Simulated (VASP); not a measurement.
# Cu (Fm-3m) in VASP: single point with r2SCAN+rVV10

Aim: the single point of Cu with r2SCAN+rVV10.

Program: VASP 6.6.1. These are calculated values, not measurements. Logs are shortened: lines on timing, memory, paths and dates and some standing lists are left out, and cuts for length are marked.

## 1. The cell of the first run

The structure is cubic, space group Fm-3m (No. 225). Conventional cell: a = 3.564 Å, b = 3.564 Å, c = 3.564 Å, α = 90.00°, β = 90.00°, γ = 90.00°. Cu (site symmetry m-3m) has 12 Cu at 2.52 Å within 3.3 Å.

## 2. Single point, r2SCAN+rVV10

File POSCAR:

```
Cu
1.0
    0.0000000000      1.7817979472      1.7817979472
    1.7817979472      0.0000000000      1.7817979472
    1.7817979472      1.7817979472      0.0000000000
Cu
1
Direct
    0.0000000000      0.0000000000      0.0000000000
```

File INCAR.step1:

```
PREC     = Accurate       # precision mode
ENCUT    = 660            # plane-wave cutoff, eV
ISMEAR   = 0              # smearing method
SIGMA    = 0.1            # smearing width, eV
LREAL    = False          # projectors in reciprocal space
LASPH    = True           # aspherical terms in the spheres
NELM     = 120            # most SCF steps
NBANDS   = 12             # bands
GGA      = PE             # functional
ALGO     = Normal         # electronic algorithm
EDIFF    = 1E-5           # SCF threshold, eV
LWAVE    = True           # write WAVECAR
LCHARG   = False          # write CHGCAR
GGA_COMPAT= False
```

File INCAR.step2:

```
PREC     = Accurate       # precision mode
ENCUT    = 660            # plane-wave cutoff, eV
EDIFF    = 1E-6           # SCF threshold, eV
ISMEAR   = 0              # smearing method
SIGMA    = 0.1            # smearing width, eV
LREAL    = False          # projectors in reciprocal space
LASPH    = True           # aspherical terms in the spheres
NELM     = 120            # most SCF steps
ALGO     = Normal         # electronic algorithm
ISIF     = 2              # what is computed and relaxed
LWAVE    = False          # write WAVECAR
LCHARG   = False          # write CHGCAR
METAGGA  = R2SCAN         # meta-GGA
LMIXTAU  = True         
LUSE_VDW = True         
IVDW_NL  = 2            
BPARAM   = 11.95        
CPARAM   = 0.0093       
NBANDS   = 12             # bands
ISTART   = 1            
GGA_COMPAT= False
```

File KPOINTS:

```
Automatic mesh
0
Gamma
  20 20 20
```

Potentials or basis: VASP PAW PBE potentials, release 64 (Cu).

The run is started by

```sh
cat potpaw_PBE.64/Cu/POTCAR > POTCAR
cp INCAR.step1 INCAR
mpirun -np 1 vasp_std > vasp.out
cp INCAR.step2 INCAR
mpirun -np 1 vasp_std > vasp.out
```

OUTCAR:

```text
PREC = Accurate
   ENCUT = 660
   EDIFF = 1E-6
   ISMEAR = 0
   LREAL = False
   LASPH = True
   NELM = 120
   ISIF = 2
   METAGGA = R2SCAN
   IVDW_NL = 2
   BPARAM = 11.95
   ISTART = 1

 ion  position               nearest neighbor table
   1  0.000  0.000  0.000-

  LATTYP: Found a face centered cubic cell.
 ALAT       =     3.5635958944

  Lattice vectors:

 A1 = (   0.0000000000,   1.7817979472,   1.7817979472)
 A2 = (   1.7817979472,   0.0000000000,   1.7817979472)
 A3 = (   1.7817979472,   1.7817979472,   0.0000000000)

Analysis of symmetry for initial positions (statically):
=====================================================================
 Subroutine PRICEL returns:
 Original cell was already a primitive cell.

 Routine SETGRP: Setting up the symmetry group for a
 face centered cubic supercell.

 Subroutine GETGRP returns: Found 48 space group operations
 (whereof 48 operations were pure point group operations)
 out of a pool of 48 trial point group operations.

The static configuration has the point symmetry O_h .

Analysis of symmetry for dynamics (positions and initial velocities):
=====================================================================
 Subroutine PRICEL returns:
 Original cell was already a primitive cell.

 Routine SETGRP: Setting up the symmetry group for a
 face centered cubic supercell.

 Subroutine GETGRP returns: Found 48 space group operations
 (whereof 48 operations were pure point group operations)
 out of a pool of 48 trial point group operations.

The dynamic configuration has the point symmetry O_h .

 Subroutine INISYM returns: Found 48 space group operations
 (whereof 48 operations are pure point group operations),
 and found     1 'primitive' translations

----------------------------------------------------------------------------------------

                                     Primitive cell

  volume of cell :      11.3137

  direct lattice vectors                    reciprocal lattice vectors
     0.000000000  1.781797947  1.781797947    -0.280615432  0.280615432  0.280615432
     1.781797947  0.000000000  1.781797947     0.280615432 -0.280615432  0.280615432
     1.781797947  1.781797947  0.000000000     0.280615432  0.280615432 -0.280615432

  length of vectors
     2.519842822  2.519842822  2.519842822     0.486040185  0.486040185  0.486040185

  position of ions in fractional coordinates (direct lattice)
     0.000000000  0.000000000  0.000000000

  ion indices of the primitive-cell ions
   primitive index   ion index
                 1           1

----------------------------------------------------------------------------------------

 KPOINTS: Automatic mesh

Automatic generation of k-mesh.
 Grid dimensions read from file:
 generate k-points for:   20   20   20

 Generating k-lattice:

  Cartesian coordinates                     Fractional coordinates (reciprocal lattice)
    -0.014030772  0.014030772  0.014030772     0.050000000  0.000000000  0.000000000
     0.014030772 -0.014030772  0.014030772     0.000000000  0.050000000  0.000000000
     0.014030772  0.014030772 -0.014030772     0.000000000  0.000000000  0.050000000

  Length of vectors
     0.024302009  0.024302009  0.024302009

  Shift w.r.t. Gamma in fractional coordinates (k-lattice)
     0.000000000  0.000000000  0.000000000

 Subroutine IBZKPT returns following result:
 ===========================================

 Found    256 irreducible k-points:

 Following reciprocal coordinates:
            Coordinates               Weight
  0.000000  0.000000  0.000000      1.000000
  0.050000  0.000000  0.000000      8.000000
  0.100000  0.000000  0.000000      8.000000
  0.150000  0.000000  0.000000      8.000000
  0.200000  0.000000  0.000000      8.000000
  0.250000  0.000000  0.000000      8.000000
[... 16 lines left out ...]
 -0.400000  0.050000  0.000000     24.000000
 -0.350000  0.050000  0.000000     24.000000
 [... further k-points ...]
   k-points           NKPTS =    256   k-points in BZ     NKDIM =    256   number of bands    NBANDS=     12
   number of dos      NEDOS =    301   number of ions     NIONS =      1
   total plane-waves  NPLWV =  13824
   dimension x,y,z NGX =    24 NGY =   24 NGZ =   24
   dimension x,y,z NGXF=    48 NGYF=   48 NGZF=   48
   ions per type =               1
   NGX,Y,Z   is equivalent  to a cutoff of  15.83, 15.83, 15.83 a.u.
   NGXF,Y,Z  is equivalent  to a cutoff of  31.67, 31.67, 31.67 a.u.
 SYSTEM =  unknown system
   PREC   = accura    normal or accurate (medium, high low for compatibility)
   ISTART =      1    job   : 0-new  1-cont  2-samecut
   ICHARG =      0    charge: 1-file 2-atom 10-const
   ISPIN  =      1    spin polarized calculation?
   LNONCOLLINEAR =      F non collinear calculations
   LSORBIT =      F    spin-orbit coupling
   LASPH  =      T    aspherical Exc in radial PAW
   ENCUT  =  660.0 eV  48.51 Ry    6.96 a.u.   5.28  5.28  5.28*2*pi/ulx,y,z
   NELM   =    120;   NELMIN=  2; NELMDL=  0     # of ELM steps
   EDIFF  = 0.1E-05   stopping-criterion for ELM
   LREAL  =      F    real-space projection
   EDIFFG = 0.1E-04   stopping-criterion for IOM
   NSW    =      0    number of steps for IOM
   IBRION =     -1    ionic relax: 0-MD 1-quasi-New 2-CG
   NFREE  =      0    steps in history (QN), initial steepest desc. (CG)
   ISIF   =      2    stress and relaxation
   ISYM   =      2    0-nonsym 1-usesym 2-fastsym
   POTIM  = 0.5000    time-step for ionic-motion
   TEBEG  =    0.0;   TEEND  =   0.0 temperature during run
   PSTRESS=    0.0 pullay stress
   NELECT =      11.0000    total number of electrons
   NUPDOWN=      -1.0000    fix difference up-down
   EMIN   =  10.00;   EMAX   =-10.00  energy-range for DOS
   EFERMI =   0.00;   METHOD = LEGACY
   ISMEAR =     0;   SIGMA  =   0.10  broadening in eV -4-tet -1-fermi 0-gaus
   EFERMI_NEDOS =   21; number of points for ismear=-14 and -15
   IALGO  =     38    algorithm
   IMIX   =      4    mixing-type and parameters
     AMIX     =   0.40;   BMIX     =  1.00
     AMIX_MAG =   1.60;   BMIX_MAG =  1.00
  volume/ion in A,a.u.               =      11.31        76.35
  Fermi-wavevector in a.u.,A,eV,Ry     =   1.621825  3.064804 35.787618  2.630316
  Thomas-Fermi vector in A             =   2.715538
   LORBIT       =      0    0 simple, 1 ext, 2 COOP (PROOUT), +10 PAW based schemes
   METAGGA = R2SCAN    functional components
   LHFCALC =     F    Hartree Fock is set to
   AEXX    =    0.0000 exact exchange contribution
   IVDW_NL    =     2    kernel type
   BPARAM     =11.9500
   IVDW    =     0    specifies the selected vdW correction
   LEPSILON=     F    determine dielectric tensor
   LRPA    =     F    only Hartree local field effects (RPA)
 non-spin polarized calculation
 Gauss-broadening in eV      SIGMA  =   0.10
  energy-cutoff  :      660.00
  volume of cell :       11.31
 maximum number of plane-waves:       448
 NGX is ok and might be reduce to    24

 number of electron      11.0000001 magnetization

 Free energy of the ion-electron system (eV)
  ---------------------------------------------------
  ext. energy  EPLUGINS =         0.00000000
  ---------------------------------------------------
  free energy    TOTEN  =       -10.53911517 eV

  energy without entropy =      -10.53793485  energy(sigma->0) =      -10.53852501

 E-fermi :   7.8860     XC(G=0): -14.0640

 val. band max:        7.8424310844   @ k =   0.4500   0.3000   0.0000
 cond. band min:       7.8873497972   @ k =   0.5000   0.2500   0.1000
 fundamental gap:      0.0449187127
 Fermi energy:         7.8859759092

 k-point     1 :       0.0000    0.0000    0.0000
  band No.  band energies     occupation
      1      -2.1090      2.00000
      2       4.6522      2.00000
      3       4.6522      2.00000
      4       4.6522      2.00000
      5       5.5261      2.00000
      6       5.5261      2.00000
      7      31.6469      0.00000
      8      35.0246      0.00000
      9      35.0246      0.00000
     10      35.0246      0.00000
     11      37.4512      0.00000
     12      37.4512      0.00000

 k-point     2 :       0.0500    0.0000    0.0000
  band No.  band energies     occupation
      1      -2.0112      2.00000
      2       4.6302      2.00000
      3       4.6711      2.00000
      4       4.6711      2.00000
      5       5.5183      2.00000
      6       5.5183      2.00000
      7      31.1951      0.00000
      8      33.6124      0.00000
      9      34.6804      0.00000
     10      34.6804      0.00000
     11      37.9287      0.00000
     12      37.9287      0.00000

 k-point     3 :       0.1000    0.0000    0.0000
  band No.  band energies     occupation
      1      -1.7207      2.00000
      2       4.5694      2.00000
      3       4.7217      2.00000
      4       4.7217      2.00000
      5       5.5011      2.00000
      6       5.5011      2.00000
      7      29.2690      0.00000
      8      32.6849      0.00000
      9      34.0356      0.00000
     10      34.0356      0.00000
     11      38.9329      0.00000
     12      38.9329      0.00000
[... 286 lines left out ...]
 k-point    23 :      -0.4000    0.0500    0.0000
  band No.  band energies     occupation
      1       2.3157      2.00000
      2       4.6107      2.00000
      3       4.6620      2.00000
      4       5.3937      2.00000
      5       6.0188      2.00000
      6       6.5097      2.00000
      7      13.8482      0.00000
      8      29.0690      0.00000
      9      31.1537      0.00000
     10      32.1366      0.00000
     11      34.9496      0.00000
     12      36.4385      0.00000

 k-point    24 :      -0.3500    0.0500    0.0000
  band No.  band energies     occupation
      1       1.9510      2.00000
      2       4.6671      2.00000
      3       4.7108      2.00000
      4       4.8349      2.00000
      5       5.8781      2.00000
      6       6.1841      2.00000
      7      15.7962      0.00000
      8      29.0392      0.00000
      9      31.5339      0.00000
     10      32.9217      0.00000
     11      35.0187      0.00000
     12      36.9241      0.00000

 [... further k-points ...]

------------------------ aborting loop because EDIFF is reached ----------------------------------------

  FORCE on cell =-STRESS in cart. coord.  units (eV):
  Direction    XX          YY          ZZ          XY          YZ          ZX
  --------------------------------------------------------------------------------------
  -------------------------------------------------------------------------------------
  Total        0.0352359      0.0352359      0.0352359     -0.0000000      0.0000000     -0.0000000
  in kB        4.9898870      4.9898870      4.9898870     -0.0000000      0.0000000     -0.0000000
  external PRESSURE =       4.9898870 kB  Pullay stress =       0.0000000 kB

 VOLUME and BASIS-vectors are now :
 -----------------------------------------------------------------------------
  energy-cutoff  :      660.00
  volume of cell :       11.31
      direct lattice vectors                 reciprocal lattice vectors
     0.000000000  1.781797947  1.781797947    -0.280615432  0.280615432  0.280615432
     1.781797947  0.000000000  1.781797947     0.280615432 -0.280615432  0.280615432
     1.781797947  1.781797947  0.000000000     0.280615432  0.280615432 -0.280615432

 POSITION                                       TOTAL-FORCE (eV/Angst)
 -----------------------------------------------------------------------------------
      0.00000      0.00000      0.00000         0.000000      0.000000      0.000000
 -----------------------------------------------------------------------------------
    total drift:                               -0.000000      0.000000     -0.000000

  FREE ENERGIE OF THE ION-ELECTRON SYSTEM (eV)
  ---------------------------------------------------
  free  energy   TOTEN  =       -10.5391151728 eV

  energy  without entropy=      -10.5379348540  energy(sigma->0) =      -10.53852501
```

Run time: 2.5 min. Hardware: 1 thread of Intel Xeon (Emerald Rapids), shared host; peak memory 0.25 GiB.

Results:

```yaml
Free_energy: -10.5391 eV
Pressure: 0.5 GPa
Band_gap_on_the_k_mesh: zero (an odd number of electrons rules out a gap without spin polarisation)
```

Levels at points of the mesh, in eV from the Fermi level:
| k point | band 4 | band 5 | band 6 | band 7 | band 8 | band 9 |
| --- | --- | --- | --- | --- | --- | --- |
| (0.00, 0.00, 0.00) | -3.23 | -2.36 | -2.36 | 23.76 | 27.14 | 27.14 |
| (0.50, 0.00, 0.00) | -1.73 | -1.73 | -1.16 | 4.23 | 22.24 | 23.87 |
| (0.50, 0.50, 0.00) | -1.57 | -1.57 | 1.57 | 7.77 | 14.13 | 14.13 |

Caveat: the PAW data sets were made with another functional, which shifts forces and pressure a little.

The gap in the log of VASP goes by the Fermi energy; the results here count the filled bands.